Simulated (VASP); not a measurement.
Here is a VASP 6.6.1 calculation.

File INCAR:

```
SYSTEM = ZnS
PREC     = Accurate       ! precision mode
ENCUT    = 500            ! plane-wave cutoff, eV
EDIFF    = 1E-6           ! SCF threshold, eV
ISMEAR   = 0              ! smearing method
SIGMA    = 0.02           ! smearing width, eV
LREAL    = .FALSE.        ! projectors in reciprocal space
LASPH    = .TRUE.         ! aspherical terms in the spheres
NELM     = 120            ! most SCF steps
ALGO     = Normal         ! electronic algorithm
ISIF     = 2              ! what is computed and relaxed
LWAVE    = .FALSE.        ! write WAVECAR
LCHARG   = .FALSE.        ! write CHGCAR
GGA      = CA             ! functional
NBANDS   = 26             ! bands
GGA_COMPAT= .FALSE.
```

The input KPOINTS:

```
regular mesh
0
G
  9 9 4
  0 0 0
```

The input POSCAR:

```
ZnS
1.0
    3.7008393700      0.0000000000      0.0000000000
   -1.8504196850      3.2050209097      0.0000000000
    0.0000000000      0.0000000000      6.0811124887
Zn S
2 2
Direct
    0.3333333333      0.6666666667      0.0006790698
    0.6666666667      0.3333333333      0.5006790698
    0.3333333333      0.6666666667      0.3743209302
    0.6666666667      0.3333333333      0.8743209302
```

Potentials or basis: VASP PAW LDA potentials, release 64 (Zn, S).

Command:

```console
$ cat potpaw_LDA.64/Zn/POTCAR potpaw_LDA.64/S/POTCAR > POTCAR
$ mpirun -np 1 vasp_std > vasp.out
```

**Question.** Predict the pressure.

**Answer.** 3.1 GPa.

**Question.** Predict the band gap on the k mesh.

**Answer.** 2.37 eV.

Stress tensor (GPa, compression positive):
```
3.00 0.00 0.00
0.00 3.00 0.00
0.00 0.00 3.15
```

Caveat: the cell differs from its parent crystal (strained cell); the cell stands under pressure.

Time and hardware: the LDA single point behind this (4 atoms in its input) took 86 s of wall time on one MPI rank of Intel Xeon 8259CL. The host was shared with other jobs.
